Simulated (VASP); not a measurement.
Here is a VASP 6.6.1 calculation.

INCAR

```
PREC = Accurate
ENCUT = 520
EDIFF = 1E-6
ISMEAR = -1
SIGMA = 0.06122561905347299
LREAL = F
LASPH = T
NELM = 80
ALGO = Normal
ISIF = 2
LWAVE = F
LCHARG = F
GGA = PE
NBANDS = 53
```

Contents of KPOINTS:

```
Automatic mesh
0
Gamma
  11 11 11
```

The input POSCAR:

```
Zr2O3
1.0
    5.1030014553      0.0000000000      0.0000000000
    0.0000000000      5.1030014553      0.0000000000
    0.0000000000      0.0000000000      5.1030014553
Zr O
4 6
Direct
    0.2500000000      0.2500000000      0.2500000000
    0.7500000000      0.7500000000      0.2500000000
    0.7500000000      0.2500000000      0.7500000000
    0.2500000000      0.7500000000      0.7500000000
    0.5000000000      0.0000000000      0.0000000000
    0.0000000000      0.5000000000      0.0000000000
    0.0000000000      0.0000000000      0.5000000000
    0.5000000000      0.5000000000      0.0000000000
    0.5000000000      0.0000000000      0.5000000000
    0.0000000000      0.5000000000      0.5000000000
```

Potentials or basis: VASP PAW PBE potentials, release 64 (Zr_sv, O).

Command:

```sh
$ cat potpaw_PBE.64/Zr_sv/POTCAR potpaw_PBE.64/O/POTCAR > POTCAR
$ mpirun -np 1 vasp_std > vasp.out
```

Problem. Estimate the pressure.

Solution. -3.5 GPa.

Problem. Estimate the band gap on the k mesh.

Solution. Zero (bands 42 and 43 overlap by 0.38 eV).

Caveat: the cell stands under tension.

Time and hardware: the PBE single point behind this (10 atoms in its input) needed 5.9 min of wall time on one MPI rank of Intel Xeon Platinum 8488C (Sapphire Rapids). The host was shared with other jobs, which can slow a run.
